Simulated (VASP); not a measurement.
# Be2Sn (Fm-3m) in VASP: further runs

Aim: see how the results for Be2Sn move with the level of theory and the settings. Levels: PBE, r2SCAN. Tasks: single point.

Program: VASP 6.6.1. These are calculated values, not measurements. Logs are shortened: lines on timing, memory, paths and dates and some standing lists are left out, and cuts for length are marked.

## Step 1: The cell of the first run

It takes space group Fm-3m (No. 225, cubic). Conventional cell: a = 5.803 Å, b = 5.803 Å, c = 5.803 Å, α = 90.00°, β = 90.00°, γ = 90.00°. Sn (site symmetry m-3m) has 8 Be at 2.51 Å within 3.3 Å. Within 3.3 Å of Be (site symmetry -43m) lie 4 Sn at 2.51 Å and 6 Be at 2.90 Å.

## Step 2: Single point, PBE

Input file INCAR:

```
SYSTEM = Be2Sn
PREC     = Accurate       ! precision mode
ENCUT    = 600            ! plane-wave cutoff, eV
EDIFF    = 1E-6           ! SCF threshold, eV
ISMEAR   = -1             ! smearing method
SIGMA    = 0.02           ! smearing width, eV
LREAL    = .FALSE.        ! projectors in reciprocal space
LASPH    = .TRUE.         ! aspherical terms in the spheres
NELM     = 120            ! most SCF steps
ALGO     = Normal         ! electronic algorithm
ISIF     = 2              ! what is computed and relaxed
LWAVE    = .FALSE.        ! write WAVECAR
LCHARG   = .FALSE.        ! write CHGCAR
GGA      = PE             ! functional
NBANDS   = 16             ! bands
GGA_COMPAT= .FALSE.
```

Input file KPOINTS:

```
Automatic mesh
0
G
  6 6 6
  0 0 0
```

Input file POSCAR:

```
Be2Sn
1.0
    0.0000000000      2.9015655603      2.9015655603
    2.9015655603      0.0000000000      2.9015655603
    2.9015655603      2.9015655603      0.0000000000
Sn Be
1 2
Direct
    0.0000000000      0.0000000000      0.0000000000
    0.2500000000      0.2500000000      0.2500000000
    0.7500000000      0.7500000000      0.7500000000
```

Potentials or basis: VASP PAW PBE potentials, release 64 (Sn_d, Be).

Run with:

```sh
$ cat potpaw_PBE.64/Sn_d/POTCAR potpaw_PBE.64/Be/POTCAR > POTCAR
$ mpirun -np 1 vasp_std > vasp.out
```

OUTCAR:

```text
SYSTEM = Be2Sn
   PREC = Accurate
   ENCUT = 600
   EDIFF = 1E-6
   ISMEAR = -1
   LREAL = .FALSE.
   LASPH = .TRUE.
   NELM = 120
   ISIF = 2
   GGA = PE

 ion  position               nearest neighbor table
   1  0.000  0.000  0.000-   3 2.51   3 2.51   3 2.51   2 2.51   3 2.51   2 2.51   2 2.51   2 2.51

   2  0.250  0.250  0.250-   1 2.51   1 2.51   1 2.51   1 2.51
   3  0.750  0.750  0.750-   1 2.51   1 2.51   1 2.51   1 2.51

  LATTYP: Found a face centered cubic cell.
 ALAT       =     5.8031311206

  Lattice vectors:

 A1 = (   0.0000000000,   2.9015655603,   2.9015655603)
 A2 = (   2.9015655603,   0.0000000000,   2.9015655603)
 A3 = (   2.9015655603,   2.9015655603,   0.0000000000)

Analysis of symmetry for initial positions (statically):
=====================================================================
 Subroutine PRICEL returns:
 Original cell was already a primitive cell.

 Routine SETGRP: Setting up the symmetry group for a
 face centered cubic supercell.

 Subroutine GETGRP returns: Found 48 space group operations
 (whereof 48 operations were pure point group operations)
 out of a pool of 48 trial point group operations.

The static configuration has the point symmetry O_h .

Analysis of symmetry for dynamics (positions and initial velocities):
=====================================================================
 Subroutine PRICEL returns:
 Original cell was already a primitive cell.

 Routine SETGRP: Setting up the symmetry group for a
 face centered cubic supercell.

 Subroutine GETGRP returns: Found 48 space group operations
 (whereof 48 operations were pure point group operations)
 out of a pool of 48 trial point group operations.

The dynamic configuration has the point symmetry O_h .

 Subroutine INISYM returns: Found 48 space group operations
 (whereof 48 operations are pure point group operations),
 and found     1 'primitive' translations

----------------------------------------------------------------------------------------

                                     Primitive cell

  volume of cell :      48.8570

  direct lattice vectors                    reciprocal lattice vectors
     0.000000000  2.901565560  2.901565560    -0.172320766  0.172320766  0.172320766
     2.901565560  0.000000000  2.901565560     0.172320766 -0.172320766  0.172320766
     2.901565560  2.901565560  0.000000000     0.172320766  0.172320766 -0.172320766

  length of vectors
[... 74 lines left out ...]
   NELM   =    120;   NELMIN=  2; NELMDL= -5     # of ELM steps
   EDIFF  = 0.1E-05   stopping-criterion for ELM
   LREAL  =      F    real-space projection
   EDIFFG = 0.1E-04   stopping-criterion for IOM
   NSW    =      0    number of steps for IOM
   IBRION =     -1    ionic relax: 0-MD 1-quasi-New 2-CG
   NFREE  =      0    steps in history (QN), initial steepest desc. (CG)
   ISIF   =      2    stress and relaxation
   ISYM   =      2    0-nonsym 1-usesym 2-fastsym
   POTIM  = 0.5000    time-step for ionic-motion
   TEBEG  =    0.0;   TEEND  =   0.0 temperature during run
   PSTRESS=    0.0 pullay stress
   NELECT =      18.0000    total number of electrons
   NUPDOWN=      -1.0000    fix difference up-down
   EMIN   =  10.00;   EMAX   =-10.00  energy-range for DOS
   EFERMI =   0.00;   METHOD = LEGACY
   ISMEAR =    -1;   SIGMA  =   0.02  broadening in eV -4-tet -1-fermi 0-gaus
   EFERMI_NEDOS =   21; number of points for ismear=-14 and -15
   IALGO  =     38    algorithm
   IMIX   =      4    mixing-type and parameters
     AMIX     =   0.40;   BMIX     =  1.00
     AMIX_MAG =   1.60;   BMIX_MAG =  1.00
  volume/ion in A,a.u.               =      16.29       109.90
  Fermi-wavevector in a.u.,A,eV,Ry     =   1.173609  2.217799 18.740081  1.377357
  Thomas-Fermi vector in A             =   2.310019
   LORBIT       =      0    0 simple, 1 ext, 2 COOP (PROOUT), +10 PAW based schemes
   GGA     = PE    functional components
   LHFCALC =     F    Hartree Fock is set to
   AEXX    =    0.0000 exact exchange contribution
   IVDW    =     0    specifies the selected vdW correction
   LEPSILON=     F    determine dielectric tensor
   LRPA    =     F    only Hartree local field effects (RPA)
 non-spin polarized calculation
  energy-cutoff  :      600.00
  volume of cell :       48.86
 maximum number of plane-waves:      1660
 NGX is ok and might be reduce to    36

 number of electron      18.0000002 magnetization

 Free energy of the ion-electron system (eV)
  ---------------------------------------------------
  ext. energy  EPLUGINS =         0.00000000
  ---------------------------------------------------
  free energy    TOTEN  =        -9.69209566 eV

  energy without entropy =       -9.68951110  energy(sigma->0) =       -9.69080338

 E-fermi :   6.6576     XC(G=0):  -9.8538

 val. band max:        6.6454104876   @ k =  -0.1667   0.1667   0.0000
 cond. band min:       6.9897811085   @ k =   0.5000   0.3333   0.0000
 fundamental gap:      0.3443706209
 Fermi energy:         6.6576487714

 k-point     1 :       0.0000    0.0000    0.0000
  band No.  band energies     occupation
      1     -14.7147      2.00000
      2     -14.7147      2.00000
      3     -14.7147      2.00000
      4     -14.6264      2.00000
      5     -14.6264      2.00000
      6      -4.3489      2.00000
[... 281 lines left out ...]
      3     -14.6712      2.00000
      4     -14.6380      2.00000
      5     -14.6165      2.00000
      6      -1.2784      2.00000
[... 8 lines left out ...]
     15      14.3150      0.00000
     16      17.8558      0.00000

------------------------ aborting loop because EDIFF is reached ----------------------------------------

  FORCE on cell =-STRESS in cart. coord.  units (eV):
  Direction    XX          YY          ZZ          XY          YZ          ZX
  --------------------------------------------------------------------------------------
  -------------------------------------------------------------------------------------
  Total        0.0909968      0.0909968      0.0909968     -0.0000000      0.0000000      0.0000000
  in kB        2.9840721      2.9840721      2.9840721     -0.0000000      0.0000000      0.0000000
  external PRESSURE =       2.9840721 kB  Pullay stress =       0.0000000 kB

 VOLUME and BASIS-vectors are now :
 -----------------------------------------------------------------------------
  energy-cutoff  :      600.00
  volume of cell :       48.86
      direct lattice vectors                 reciprocal lattice vectors
     0.000000000  2.901565560  2.901565560    -0.172320766  0.172320766  0.172320766
     2.901565560  0.000000000  2.901565560     0.172320766 -0.172320766  0.172320766
     2.901565560  2.901565560  0.000000000     0.172320766  0.172320766 -0.172320766

 POSITION                                       TOTAL-FORCE (eV/Angst)
 -----------------------------------------------------------------------------------
      0.00000      0.00000      0.00000         0.000000      0.000000      0.000000
      1.45078      1.45078      1.45078        -0.000000     -0.000000     -0.000000
      4.35235      4.35235      4.35235         0.000000      0.000000      0.000000
 -----------------------------------------------------------------------------------
    total drift:                               -0.000000      0.000000      0.000000

  FREE ENERGIE OF THE ION-ELECTRON SYSTEM (eV)
  ---------------------------------------------------
  free  energy   TOTEN  =        -9.6920956562 eV

  energy  without entropy=       -9.6895111012  energy(sigma->0) =       -9.69080338
```

OSZICAR:

```text
N       E                     dE             d eps       ncg     rms          rms(c)
DAV:   1     0.105175586795E+03    0.10518E+03   -0.93719E+03   512   0.150E+03
DAV:   2    -0.127203208103E+01   -0.10645E+03   -0.10345E+03   552   0.361E+02
DAV:   3    -0.957003668587E+01   -0.82980E+01   -0.82542E+01   728   0.829E+01
DAV:   4    -0.976561064194E+01   -0.19557E+00   -0.19555E+00   568   0.141E+01
DAV:   5    -0.977253695243E+01   -0.69263E-02   -0.69262E-02   752   0.257E+00    0.357E+00
DAV:   6    -0.971181255722E+01    0.60724E-01   -0.48179E-02   632   0.328E+00    0.203E+00
DAV:   7    -0.969157764529E+01    0.20235E-01   -0.32293E-02   704   0.251E+00    0.222E-01
DAV:   8    -0.969186799609E+01   -0.29035E-03   -0.40837E-03   616   0.741E-01    0.778E-02
DAV:   9    -0.969206683549E+01   -0.19884E-03   -0.28335E-04   608   0.144E-01    0.106E-02
DAV:  10    -0.969209220912E+01   -0.25374E-04   -0.28196E-05   664   0.343E-02    0.491E-03
DAV:  11    -0.969209607485E+01   -0.38657E-05   -0.67926E-06   592   0.192E-02    0.124E-03
DAV:  12    -0.969209565622E+01    0.41863E-06   -0.56110E-07   520   0.103E-02
   1 F= -.96920957E+01 E0= -.96908034E+01  d E =-.258456E-02
```

Run time: 17 s. Hardware: 1 thread of Intel Xeon 8481C, shared host; peak memory 0.2 GiB.

What came out:

```
Free energy            : -9.6921 eV
Pressure               : 0.3 GPa
Band gap on the k mesh : zero (bands 9 and 10 overlap by 1.26 eV)
```

Levels at points of the mesh, in eV from the Fermi level:
```
           k point  band 7  band 8  band 9  band 10  band 11  band 12
(0.00, 0.00, 0.00)    1.00    1.00    1.00     1.24     1.24     1.24
(0.50, 0.00, 0.00)   -6.46   -1.01   -1.01     1.72     1.72     2.01
(0.50, 0.50, 0.00)   -5.89   -3.27   -3.27    -0.26     0.89     6.93
```

Caveat: the structure was generated, so it needn't be the stable form of Be2Sn; spin-orbit coupling is left out, which moves the levels of the heavy elements.

## Step 3: Single point, r2SCAN

POSCAR is that of step 2.

Input file INCAR.step1:

```
PREC = Accurate ; ENCUT = 660
ISMEAR = -1 ; SIGMA = 0.02
LREAL = F ; LASPH = T
NELM = 120 ; NBANDS = 16
GGA = PE ; ALGO = Normal
EDIFF = 1E-5 ; LWAVE = T
LCHARG = F ; GGA_COMPAT = F
```

Input file INCAR.step2:

```
PREC = Accurate ; ENCUT = 660
EDIFF = 1E-6 ; ISMEAR = -1
SIGMA = 0.02 ; LREAL = F
LASPH = T ; NELM = 120
ALGO = Normal ; ISIF = 2
LWAVE = F ; LCHARG = T
METAGGA = R2SCAN ; LMIXTAU = T
LELF = T ; LVHAR = T
NBANDS = 16 ; ISTART = 1
GGA_COMPAT = F
```

Input file KPOINTS:

```
regular mesh
0
Gamma
  6 6 6
```

Potentials or basis: VASP PAW PBE potentials, release 64 (Sn_d, Be).

Run with:

```sh
$ cat potpaw_PBE.64/Sn_d/POTCAR potpaw_PBE.64/Be/POTCAR > POTCAR
$ cp INCAR.step1 INCAR
$ mpirun -np 1 vasp_std > vasp.out
$ cp INCAR.step2 INCAR
$ mpirun -np 1 vasp_std > vasp.out
```

OUTCAR:

```text
PREC = Accurate
   ENCUT = 660
   EDIFF = 1E-6
   ISMEAR = -1
   LREAL = F
   LASPH = T
   NELM = 120
   ISIF = 2
   METAGGA = R2SCAN
   ISTART = 1

 ion  position               nearest neighbor table
   1  0.000  0.000  0.000-   3 2.51   3 2.51   3 2.51   2 2.51   3 2.51   2 2.51   2 2.51   2 2.51

   2  0.250  0.250  0.250-   1 2.51   1 2.51   1 2.51   1 2.51
   3  0.750  0.750  0.750-   1 2.51   1 2.51   1 2.51   1 2.51
[... 489 lines left out ...]

  FORCE on cell =-STRESS in cart. coord.  units (eV):
  Direction    XX          YY          ZZ          XY          YZ          ZX
  --------------------------------------------------------------------------------------
  -------------------------------------------------------------------------------------
  Total       -0.0326254     -0.0326254     -0.0326254      0.0000000      0.0000000      0.0000000
  in kB       -1.0698892     -1.0698892     -1.0698892      0.0000000      0.0000000      0.0000000
  external PRESSURE =      -1.0698892 kB  Pullay stress =       0.0000000 kB

 VOLUME and BASIS-vectors are now :
 -----------------------------------------------------------------------------
  energy-cutoff  :      660.00
  volume of cell :       48.86
      direct lattice vectors                 reciprocal lattice vectors
     0.000000000  2.901565560  2.901565560    -0.172320766  0.172320766  0.172320766
     2.901565560  0.000000000  2.901565560     0.172320766 -0.172320766  0.172320766
     2.901565560  2.901565560  0.000000000     0.172320766  0.172320766 -0.172320766

 POSITION                                       TOTAL-FORCE (eV/Angst)
 -----------------------------------------------------------------------------------
      0.00000      0.00000      0.00000         0.000000      0.000000      0.000000
      1.45078      1.45078      1.45078         0.000000      0.000000      0.000000
      4.35235      4.35235      4.35235        -0.000000     -0.000000     -0.000000
 -----------------------------------------------------------------------------------
    total drift:                               -0.000000      0.000000      0.000000

  FREE ENERGIE OF THE ION-ELECTRON SYSTEM (eV)
  ---------------------------------------------------
  free  energy   TOTEN  =       -31.7940179223 eV

  energy  without entropy=      -31.7914298668  energy(sigma->0) =      -31.79272389
```

OSZICAR.step1:

```text
N       E                     dE             d eps       ncg     rms          rms(c)
DAV:   1     0.110429452811E+03    0.11043E+03   -0.97666E+03   512   0.161E+03
DAV:   2    -0.553770174375E+00   -0.11098E+03   -0.10772E+03   520   0.388E+02
DAV:   3    -0.956056971024E+01   -0.90068E+01   -0.89240E+01   728   0.899E+01
DAV:   4    -0.976578921525E+01   -0.20522E+00   -0.20519E+00   584   0.151E+01
DAV:   5    -0.977268635965E+01   -0.68971E-02   -0.68971E-02   784   0.264E+00    0.357E+00
DAV:   6    -0.971188240709E+01    0.60804E-01   -0.48740E-02   648   0.330E+00    0.203E+00
DAV:   7    -0.969166106678E+01    0.20221E-01   -0.31960E-02   696   0.251E+00    0.223E-01
DAV:   8    -0.969195206359E+01   -0.29100E-03   -0.39325E-03   616   0.727E-01    0.787E-02
DAV:   9    -0.969215713528E+01   -0.20507E-03   -0.28542E-04   624   0.137E-01    0.993E-03
DAV:  10    -0.969217882760E+01   -0.21692E-04   -0.23247E-05   680   0.313E-02    0.492E-03
DAV:  11    -0.969218253016E+01   -0.37026E-05   -0.61143E-06   496   0.172E-02
   1 F= -.96921825E+01 E0= -.96908908E+01  d E =-.258344E-02
```

It took 68 s on 1 thread of Intel Xeon 8481C, shared host; peak memory 0.22 GiB.

What came out:

| Item | Value |
| --- | --- |
| Free energy | -31.7940 eV |
| Pressure | -0.1 GPa |
| Band gap on the k mesh | zero (bands 9 and 10 overlap by 1.37 eV) |

Levels at points of the mesh, in eV from the Fermi level:
| k point | band 6 | band 7 | band 8 | band 9 | band 10 | band 11 | band 12 | band 13 |
| --- | --- | --- | --- | --- | --- | --- | --- | --- |
| (0.00, 0.00, 0.00) | -11.66 | 1.13 | 1.13 | 1.13 | 1.27 | 1.27 | 1.27 | 4.38 |
| (0.50, 0.00, 0.00) | -9.40 | -6.88 | -1.09 | -1.09 | 1.91 | 1.91 | 2.28 | 4.76 |
| (0.50, 0.50, 0.00) | -8.42 | -6.31 | -3.48 | -3.48 | -0.24 | 1.10 | 7.67 | 7.67 |

Caveat: the structure was generated, so it needn't be the stable form of Be2Sn; the PAW data sets were made with another functional, which shifts forces and pressure a little; spin-orbit coupling is left out, which moves the levels of the heavy elements.

The gap in the log of VASP goes by the Fermi energy; the results here count the filled bands.